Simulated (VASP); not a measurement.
Crystal: Ca3ZnC.

```
C Zn Ca
1.0
     4.55796    0.00000    0.00000
     0.00000    4.55796    0.00000
     0.00000    0.00000    4.55796
C Zn Ca
1 1 3
Direct
  0.50000 0.50000 0.50000
  0.00000 0.00000 0.00000
  0.00000 0.50000 0.50000
  0.50000 0.00000 0.50000
  0.50000 0.50000 0.00000
```

Base run:

| Property | Result |
| --- | --- |
| Program | VASP 6.6.1 |
| Functional | r2SCAN |
| Dispersion | D4 |
| Potentials or basis | VASP PAW PBE potentials, release 64 (C, Zn, Ca_sv) |
| Cutoff | 660 eV |
| k mesh | 4 × 4 × 4 |
| Occupations | fermi-dirac, width 0.0151 eV |
| Spin | no spin polarisation |

Its results: band gap on the k mesh zero (bands 23 and 24 overlap by 1.36 eV); pressure 21.9 GPa.

Task: The run is repeated on the same cell with these changes: dispersion from D4 to none. What comes out?

Result: Band gap on the k mesh zero (bands 23 and 24 overlap by 1.36 eV); pressure 22.4 GPa.

Dispersion adds attraction, which lowers the pressure at fixed volume and, as a term added to the energy, leaves the levels alone.

Caveats: the cell stands under pressure; the PAW data sets were made with another functional, which shifts forces and pressure a little.

Wall-clock times with 5 atoms in the input: r2SCAN single point, 4.8 min; r2SCAN+D4 single point, 5.4 min. They ran on one MPI rank of Intel Xeon 8481C. Launch command: `mpirun -np 1 vasp_std > vasp.out`. The times give a sense of scale, and aren't a controlled comparison. The hosts were shared with other jobs.
